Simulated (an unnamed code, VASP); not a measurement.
C6F in VASP and in the unnamed code

The input INCAR:

```
ALGO = Normal ; DIPOL = 0.5 0.5 0.303
EDIFF = 1E-6 ; ENCUT = 520
GGA = PE ; IDIPOL = 3
ISIF = 2 ; ISMEAR = 0
LASPH = T ; LCHARG = F
LDIPOL = T ; LREAL = F
LWAVE = F ; NBANDS = 44
NELM = 60 ; PREC = Accurate
SIGMA = 0.1
```

Contents of KPOINTS:

```
k-points
0
Gamma
  6 3 1
```

The input POSCAR:

```
C6F
1.0
    4.9326910638      0.0000000000      0.0000000000
   -1.2331727660      8.7858796651      0.0000000000
    0.0000000000      0.0000000000     22.7907133841
C F
12 2
Direct
    0.0197005045      0.0788020181      0.1755100831
    0.5197005045      0.0788020181      0.1755100831
    0.2746256306      0.0985025226      0.2058124647
    0.7746256306      0.0985025226      0.2058124647
    0.2844758829      0.1379035317      0.2664172279
    0.7844758829      0.1379035317      0.2664172279
    0.0392967069      0.1571967486      0.2959398808
    0.5392967069      0.1571967486      0.2959398808
    0.0496769807      0.1987213712      0.3592739175
    0.5496769807      0.1987213712      0.3592739175
    0.3040736564      0.2163109051      0.3857147091
    0.8040736564      0.2163109051      0.3857147091
    0.3040736564      0.0848862087      0.4348575324
    0.3040736564      0.3477356016      0.4348575324
```

Input for the unnamed code:

```yaml
crystal:
  lattice:
    - [4.9326910638, 0.0, 0.0]
    - [-1.233172766, 8.7858796651, 0.0]
    - [0.0, 0.0, 22.7907133841]
  atoms:
    - { symbol: C, position: [0.0197005045, 0.0788020181, 0.1755100831] }
    - { symbol: C, position: [0.5197005045, 0.0788020181, 0.1755100831] }
    - { symbol: C, position: [0.2746256306, 0.0985025226, 0.2058124647] }
    - { symbol: C, position: [0.7746256306, 0.0985025226, 0.2058124647] }
    - { symbol: C, position: [0.2844758829, 0.1379035317, 0.2664172279] }
    - { symbol: C, position: [0.7844758829, 0.1379035317, 0.2664172279] }
    - { symbol: C, position: [0.0392967069, 0.1571967486, 0.2959398808] }
    - { symbol: C, position: [0.5392967069, 0.1571967486, 0.2959398808] }
    - { symbol: C, position: [0.0496769807, 0.1987213712, 0.3592739175] }
    - { symbol: C, position: [0.5496769807, 0.1987213712, 0.3592739175] }
    - { symbol: C, position: [0.3040736564, 0.2163109051, 0.3857147091] }
    - { symbol: C, position: [0.8040736564, 0.2163109051, 0.3857147091] }
    - { symbol: F, position: [0.3040736564, 0.0848862087, 0.4348575324] }
    - { symbol: F, position: [0.3040736564, 0.3477356016, 0.4348575324] }
basis:
  ecutwfc: 420
kpoints:
  mp_grid: { grid: [6, 3, 1] }
hamiltonian:
  xc: pbe
  pseudopotentials: { kind: paw, paw: { folder: soft_1 } }
scf:
  occupations: { method: gaussian, width: 0.1 }
output:
  forces: true
  eigenvalues: true
efield:
  axis: 3
  dipole_correction: true
  ramp_width: 0.04
```

Alike in both runs: task single point; functional PBE; k mesh 6 × 3 × 1; occupations gaussian, width 0.1 eV; no spin polarisation.

|  | VASP | unnamed code |
| --- | --- | --- |
| version | VASP 6.6.1 | unnamed code |
| potentials or method | VASP PAW PBE potentials, release 64 (C, F) | scalar-relativistic, plane waves, PAW |
| plane-wave cutoff (eV) | 520 | 420 |
| valence electrons in the cell | 62 | 62 |

|  | VASP | unnamed code | unnamed code less VASP |
| --- | --- | --- | --- |
| gap on the k mesh at the Fermi level (eV) | none | none | - |
| rms of the force components (eV/Å) | 1.794 | 1.817 | +0.0227 |

Atom by atom the forces differ by 0.031 eV/Å (rms over components). A gap of «none» marks a metal or a gap that the smearing closes.

Run times:

|  | VASP | unnamed code |
| --- | --- | --- |
| wall time | not given | 54 s |
| run on | 1 core | 1 thread |
| processor | Intel Xeon 8259CL | Arm Neoverse V2 |
| launch command | `mpirun -np 1 vasp_std > vasp.out` | `dft run input.yaml --threads 1 --pin off --max-ram 3072MiB --backend cpu --events-out ev --progress --plain --runs-dir out` |

Each time is that of a single run on a host shared with other jobs, which can slow it. A run may also have computed things that aren't shown. The unnamed code was a development build.
